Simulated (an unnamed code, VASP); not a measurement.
## TlPd3: VASP beside the unnamed code

```xyz
4
Lattice="-2.0730 2.0730 3.7110 2.0730 -2.0730 3.7110 2.0730 2.0730 -3.7110" Properties=species:S:1:pos:R:3 pbc="T T T"
Tl    0.0000    0.0000    0.0000
Pd    0.0000    2.0730    1.8555
Pd    2.0730    0.0000    1.8555
Pd    0.0000    0.0000    3.7110
```

Change from the starting cell: zz strain of -1 %, crystal datasets.

Alike in both runs: task electric field gradients; functional PBEsol; k mesh 12 × 12 × 12; occupations fermi-dirac, width 0.08 eV; no spin polarisation.

|  | VASP | unnamed code |
| --- | --- | --- |
| version | VASP 6.6.1 | unnamed code |
| potentials or method | VASP PAW PBE potentials, release 64 (Tl_d, Pd), cutoff 520 eV | all-electron PAW with datasets made for the crystal, scalar-relativistic |

```csv
,VASP,unnamed code,unnamed code less VASP
pressure (GPa),1.7,1.7,-0.02
"traceless stress, the component that is largest in VASP (GPa)",0.50,0.51,+0.012
size of Vzz on the site where it differs most (V/Å²),18.2,28.3,+10.02
```

VASP's potentials were made for PBE, not for PBEsol. The unnamed code ran all-electron here, and VASP with PAW potentials.

Neither program's run includes spin-orbit coupling.

Cost of the runs:

- unnamed code: 62 s of wall time on 1 thread of an Arm Neoverse V1, started by `dft run input.yaml --threads 1 --pin off --max-ram 4096MiB --backend cpu --events-out ev --progress --plain --runs-dir out`.

Each time is that of a single run on a host shared with other jobs, which can slow it. A run may also have computed things that aren't shown. The unnamed code was a development build.
